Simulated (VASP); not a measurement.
# Rb (P6_3/mmc) in VASP: relaxation of cell and atoms with PBEsol

Aim: the relaxation of cell and atoms of Rb with PBEsol.

Everything below comes from runs of VASP 6.6.1. Logs are shortened: lines on timing, memory, paths and dates and some standing lists are left out, and cuts for length are marked.

## Step 1: The cell of the first run

The structure is hexagonal, space group P6_3/mmc (No. 194). The conventional cell has a = 4.990 Å, b = 4.990 Å, c = 8.149 Å, α = 90.00°, β = 90.00°, γ = 120.00°.

This isn't the form of Rb at room conditions, which is bcc.

## Step 2: Relaxation of cell and atoms, PBEsol, target pressure 15 GPa, at which the enthalpy is minimised

File INCAR:

```
PREC = Accurate ; ENCUT = 500
EDIFF = 1E-7 ; ISMEAR = 0
SIGMA = 0.1 ; LREAL = False
LASPH = True ; NELM = 120
ALGO = Normal ; ISIF = 3
LWAVE = False ; LCHARG = False
GGA = PS ; IBRION = 2
NSW = 80 ; EDIFFG = -0.02
PSTRESS = 150.0 ; GGA_COMPAT = False
NELMIN = 4
```

File KPOINTS:

```
Automatic mesh
0
Gamma
  5 5 3
```

File POSCAR:

```
Rb
1.0
    4.9900000000      0.0000000000      0.0000000000
   -2.4950000000      4.3214667649      0.0000000000
    0.0000000000      0.0000000000      8.1486700000
Rb
2
Direct
    0.3333333333      0.6666666667      0.2500000000
    0.6666666667      0.3333333333      0.7500000000
```

Potentials or basis: VASP PAW PBE potentials, release 64 (Rb_sv).

Started as:

```
> cat potpaw_PBE.64/Rb_sv/POTCAR > POTCAR
> mpirun -np 1 vasp_std > vasp.out
```

OUTCAR:

```text
PREC = Accurate
   ENCUT = 500
   EDIFF = 1E-7
   ISMEAR = 0
   LREAL = False
   LASPH = True
   NELM = 120
   ISIF = 3
   GGA = PS
   IBRION = 2
   NSW = 80
   EDIFFG = -0.02
   PSTRESS = 150.0
   NELMIN = 4

 ion  position               nearest neighbor table
   1  0.333  0.667  0.250-   2 4.99   2 4.99   2 4.99   2 4.99   2 4.99   2 4.99
   2  0.667  0.333  0.750-   1 4.99   1 4.99   1 4.99   1 4.99   1 4.99   1 4.99

  LATTYP: Found a hexagonal cell.
 ALAT       =     4.9900000000
 C/A-ratio  =     1.6330000000

  Lattice vectors:

 A1 = (   4.9900000000,   0.0000000000,   0.0000000000)
 A2 = (  -2.4950000000,   4.3214667649,   0.0000000000)
 A3 = (   0.0000000000,   0.0000000000,   8.1486700000)

Analysis of symmetry for initial positions (statically):
=====================================================================
 Subroutine PRICEL returns:
 Original cell was already a primitive cell.

 Routine SETGRP: Setting up the symmetry group for a
 hexagonal supercell.

 Subroutine GETGRP returns: Found 24 space group operations
 (whereof 12 operations were pure point group operations)
 out of a pool of 24 trial point group operations.

The static configuration has the point symmetry D_3d.
 The point group associated with its full space group is D_6h.

Analysis of symmetry for dynamics (positions and initial velocities):
=====================================================================
 Subroutine PRICEL returns:
 Original cell was already a primitive cell.

 Routine SETGRP: Setting up the symmetry group for a
 hexagonal supercell.

 Subroutine GETGRP returns: Found 24 space group operations
 (whereof 12 operations were pure point group operations)
 out of a pool of 24 trial point group operations.

The dynamic configuration has the point symmetry D_3d.
 The point group associated with its full space group is D_6h.

 Subroutine INISYM returns: Found 24 space group operations
 (whereof 12 operations are pure point group operations),
 and found     1 'primitive' translations

----------------------------------------------------------------------------------------

                                     Primitive cell

  volume of cell :     175.7189

  direct lattice vectors                    reciprocal lattice vectors
     4.990000000  0.000000000  0.000000000     0.200400802  0.115701457  0.000000000
    -2.495000000  4.321466765  0.000000000     0.000000000  0.231402914  0.000000000
     0.000000000  0.000000000  8.148670000     0.000000000  0.000000000  0.122719413

  length of vectors
     4.990000000  4.990000000  8.148670000     0.231402914  0.231402914  0.122719413

  position of ions in fractional coordinates (direct lattice)
     0.333333333  0.666666667  0.250000000
     0.666666667  0.333333333  0.750000000

  ion indices of the primitive-cell ions
   primitive index   ion index
                 1           1
                 2           2

----------------------------------------------------------------------------------------

 KPOINTS: Automatic mesh

Automatic generation of k-mesh.
 Grid dimensions read from file:
 generate k-points for:    5    5    3

 Generating k-lattice:

  Cartesian coordinates                     Fractional coordinates (reciprocal lattice)
     0.040080160  0.023140291  0.000000000     0.200000000  0.000000000  0.000000000
     0.000000000  0.046280583  0.000000000     0.000000000  0.200000000  0.000000000
     0.000000000  0.000000000  0.040906471     0.000000000  0.000000000  0.333333333

  Length of vectors
     0.046280583  0.046280583  0.040906471

  Shift w.r.t. Gamma in fractional coordinates (k-lattice)
     0.000000000  0.000000000  0.000000000

 Subroutine IBZKPT returns following result:
 ===========================================

 Found     10 irreducible k-points:

 Following reciprocal coordinates:
            Coordinates               Weight
  0.000000  0.000000  0.000000      1.000000
  0.200000  0.000000  0.000000      6.000000
  0.400000 -0.000000  0.000000      6.000000
  0.200000  0.200000  0.000000      6.000000
  0.400000  0.200000  0.000000      6.000000
  0.000000  0.000000  0.333333      2.000000
  0.200000  0.000000  0.333333     12.000000
  0.400000 -0.000000  0.333333     12.000000
  0.200000  0.200000  0.333333     12.000000
  0.400000  0.200000  0.333333     12.000000
   k-points           NKPTS =     10   k-points in BZ     NKDIM =     10   number of bands    NBANDS=     13
   number of dos      NEDOS =    301   number of ions     NIONS =      2
   total plane-waves  NPLWV =  77760
   dimension x,y,z NGX =    36 NGY =   36 NGZ =   60
   dimension x,y,z NGXF=    72 NGYF=   72 NGZF=  120
   ions per type =               2
   NGX,Y,Z   is equivalent  to a cutoff of  11.99, 11.99, 12.24 a.u.
   NGXF,Y,Z  is equivalent  to a cutoff of  23.99, 23.99, 24.48 a.u.
 SYSTEM =  unknown system
   PREC   = accura    normal or accurate (medium, high low for compatibility)
   ISTART =      0    job   : 0-new  1-cont  2-samecut
   ICHARG =      2    charge: 1-file 2-atom 10-const
   ISPIN  =      1    spin polarized calculation?
   LNONCOLLINEAR =      F non collinear calculations
   LSORBIT =      F    spin-orbit coupling
   LASPH  =      T    aspherical Exc in radial PAW
   ENCUT  =  500.0 eV  36.75 Ry    6.06 a.u.   9.10  9.10 14.86*2*pi/ulx,y,z
   NELM   =    120;   NELMIN=  4; NELMDL= -5     # of ELM steps
   EDIFF  = 0.1E-06   stopping-criterion for ELM
   LREAL  =      F    real-space projection
   EDIFFG = -.2E-01   stopping-criterion for IOM
   NSW    =     80    number of steps for IOM
   IBRION =      2    ionic relax: 0-MD 1-quasi-New 2-CG
   NFREE  =      1    steps in history (QN), initial steepest desc. (CG)
   ISIF   =      3    stress and relaxation
   ISYM   =      2    0-nonsym 1-usesym 2-fastsym
   POTIM  = 0.5000    time-step for ionic-motion
   TEBEG  =    0.0;   TEEND  =   0.0 temperature during run
   PSTRESS=  150.0 pullay stress
   NELECT =      18.0000    total number of electrons
   NUPDOWN=      -1.0000    fix difference up-down
   EMIN   =  10.00;   EMAX   =-10.00  energy-range for DOS
   EFERMI =   0.00;   METHOD = LEGACY
   ISMEAR =     0;   SIGMA  =   0.10  broadening in eV -4-tet -1-fermi 0-gaus
   EFERMI_NEDOS =   21; number of points for ismear=-14 and -15
   IALGO  =     38    algorithm
   IMIX   =      4    mixing-type and parameters
     AMIX     =   0.40;   BMIX     =  1.00
     AMIX_MAG =   1.60;   BMIX_MAG =  1.00
  volume/ion in A,a.u.               =      87.86       592.90
  Fermi-wavevector in a.u.,A,eV,Ry     =   0.765995  1.447521  7.983205  0.586749
  Thomas-Fermi vector in A             =   1.866238
   LORBIT       =      0    0 simple, 1 ext, 2 COOP (PROOUT), +10 PAW based schemes
   GGA     = PS    functional components
   LHFCALC =     F    Hartree Fock is set to
   AEXX    =    0.0000 exact exchange contribution
   IVDW    =     0    specifies the selected vdW correction
   LEPSILON=     F    determine dielectric tensor
   LRPA    =     F    only Hartree local field effects (RPA)
 conjugate gradient relaxation of ions
 non-spin polarized calculation
 Gauss-broadening in eV      SIGMA  =   0.10
  energy-cutoff  :      500.00
  volume of cell :      175.72
 maximum number of plane-waves:      4471
   NGX = 19   NGY = 19   NGZ = 29

--------------------------------------- Ionic step        1  -------------------------------------------

 number of electron      18.0000000 magnetization

 Free energy of the ion-electron system (eV)
  ---------------------------------------------------
  ext. energy  EPLUGINS =         0.00000000
  ---------------------------------------------------
  free energy    TOTEN  =        -2.09143966 eV

  energy without entropy =       -2.08280023  energy(sigma->0) =       -2.08711995

------------------------ aborting loop because EDIFF is reached ----------------------------------------

  FORCE on cell =-STRESS in cart. coord.  units (eV):
  Direction    XX          YY          ZZ          XY          YZ          ZX
  --------------------------------------------------------------------------------------
  -------------------------------------------------------------------------------------
  Total       -0.0894400     -0.0894400     -0.0251320      0.0000000     -0.0000000      0.0000000
  in kB       -0.8154999     -0.8154999     -0.2291495      0.0000000     -0.0000000      0.0000000
  external PRESSURE =    -150.6200498 kB  Pullay stress =     150.0000000 kB
[... 63 lines left out ...]
--------------------------------------- Ionic step        3  -------------------------------------------

 number of electron      18.0000000 magnetization

 E-fermi :   4.2676     XC(G=0):  -9.2499

 val. band max:        4.2509146006   @ k =   0.2000   0.2000   0.3333
 cond. band min:       4.2747007890   @ k =   0.4000   0.2000   0.0000
 fundamental gap:      0.0237861883
 Fermi energy:         4.2675558343

 k-point     1 :       0.0000    0.0000    0.0000
  band No.  band energies     occupation
      1     -25.2495      2.00000
      2     -24.8666      2.00000
      3     -10.4722      2.00000
      4      -8.4180      2.00000
      5      -8.4180      2.00000
      6      -8.1593      2.00000
      7      -8.1533      2.00000
      8      -8.1533      2.00000
      9       1.3391      2.00000
     10       3.7286      2.00000
     11       8.2414      0.00000
     12       8.2414      0.00000
     13       8.2894      0.00000
[... 175 lines left out ...]
  energy  without entropy=        0.8960499830  energy(sigma->0) =        0.88248459

  enthalpy is  TOTEN    =         6.4483116884 eV   P V=        5.5793924961

 E-fermi :   5.7553     XC(G=0): -10.2713

 val. band max:        5.4490048495   @ k =   0.2000   0.0000   0.3333
 cond. band min:       5.7554885951   @ k =   0.4000  -0.0000   0.0000
 fundamental gap:      0.3064837456
 Fermi energy:         5.7553398936

 k-point     1 :       0.0000    0.0000    0.0000
  band No.  band energies     occupation
      1     -24.5189      2.00000
      2     -23.7380      2.00000
      3     -10.1846      2.00000
      4      -6.8737      2.00000
      5      -6.8737      2.00000
      6      -6.4572      2.00000
      7      -6.4456      2.00000
      8      -6.4456      2.00000
      9       3.3352      2.00000
     10       5.0229      2.00000
     11       9.7334      0.00000
     12       9.7334      0.00000
     13       9.7614      0.00000
[... 130 lines left out ...]
  band No.  band energies     occupation
      1     -23.6033      2.00000
      2     -23.5223      2.00000
      3      -9.7518      2.00000
      4      -9.4926      2.00000
      5      -8.5141      2.00000
      6      -8.0183      2.00000
      7      -7.4175      2.00000
      8      -7.0807      2.00000
      9       5.3175      2.00000
     10       6.5731      0.00000
     11       7.1991      0.00000
     12       7.7783      0.00000
     13       8.7164      0.00000

[... ionic steps 4 to 8 ...]

--------------------------------------- Ionic step        9  -------------------------------------------

 number of electron      18.0000000 magnetization

------------------------ aborting loop because EDIFF is reached ----------------------------------------
[... 71 lines left out ...]
--------------------------------------- Ionic step       11  -------------------------------------------

 number of electron      18.0000000 magnetization

 Free energy of the ion-electron system (eV)
  ---------------------------------------------------
  ext. energy  EPLUGINS =         0.00000000
  ---------------------------------------------------
  free energy    TOTEN  =         1.20694929 eV

  energy without entropy =        1.21529260  energy(sigma->0) =        1.21112095

 E-fermi :   4.6995     XC(G=0):  -9.5368

 val. band max:        4.5116355638   @ k =   0.4000  -0.0000   0.3333
 cond. band min:       4.7488391768   @ k =   0.2000   0.2000   0.3333
 fundamental gap:      0.2372036130
 Fermi energy:         4.6995049619

 k-point     1 :       0.0000    0.0000    0.0000
  band No.  band energies     occupation
      1     -25.0366      2.00000
      2     -24.5866      2.00000
      3     -10.3617      2.00000
      4      -7.9684      2.00000
      5      -7.9684      2.00000
      6      -7.7507      2.00000
      7      -7.6858      2.00000
      8      -7.6858      2.00000
      9       1.8475      2.00000
     10       4.1246      2.00000
     11       8.5352      0.00000
     12       8.7136      0.00000
     13       8.7136      0.00000
[... 175 lines left out ...]
  energy  without entropy=        1.2152925980  energy(sigma->0) =        1.21112095

  enthalpy is  TOTEN    =         6.4281022927 eV   P V=        5.2211529981

 reached required accuracy - stopping structural energy minimisation
```

It took 2.5 min on 1 thread of Intel Xeon 8481C, shared host; peak memory 0.29 GiB.

Results:

```
Free energy                                                : 1.2069 eV
Relaxed volume                                             : 27.88 Å³/atom
Relaxed cell                                               : a = 3.383 Å, b = 3.383 Å, c = 5.625 Å, α = 90.00°, β = 90.00°, γ = 120.00°
Space group after relaxing (to 0.1 Å)                      : P6_3/mmc (No. 194)
Energy change on relaxing (the run minimises the enthalpy) : +1649.2 meV/atom
Ionic steps                                                : 11
Pressure after relaxing                                    : 15.0 GPa
Band gap on the k mesh                                     : zero (bands 9 and 10 overlap by 0.85 eV)
```

Stress tensor (GPa, compression positive):
```
14.94  0.00  0.00
 0.00 14.94  0.00
 0.00  0.00 15.04
```

The path:
```
step  energy change (eV)  largest force (eV/Å)  pressure (GPa)  volume (Å³)
   1              0.0000                0.0000           -0.06       175.72
   2              6.0219                0.0000           38.76        38.25
   3              2.9604                0.0000           14.32        59.59
   4              3.0955                0.0000           13.96        58.06
   5              4.2665                0.0000           23.39        47.46
   6              3.2316                0.0000           14.46        56.51
   7              3.3758                0.0000           15.53        54.97
   8              3.3091                0.0000           15.02        55.66
   9              3.2882                0.0000           14.87        55.88
  10              3.2939                0.0000           14.92        55.82
  11              3.2984                0.0000           14.98        55.77
```

Final structure:
```
Rb
1.0
     3.38349    0.00000    0.00000
    -1.69174    2.93019    0.00000
     0.00000    0.00000    5.62505
Rb
2
Direct
  0.33333 0.66667 0.25000
  0.66667 0.33333 0.75000
```

Caveat: the cell is relaxed towards a set pressure, so the run minimises the enthalpy, not the energy; the volume moved by over 15 % at a fixed basis, so the end points are rough; the PAW data sets were made with another functional, which shifts forces and pressure a little.

The gap in the log of VASP goes by the Fermi energy; the results here count the filled bands.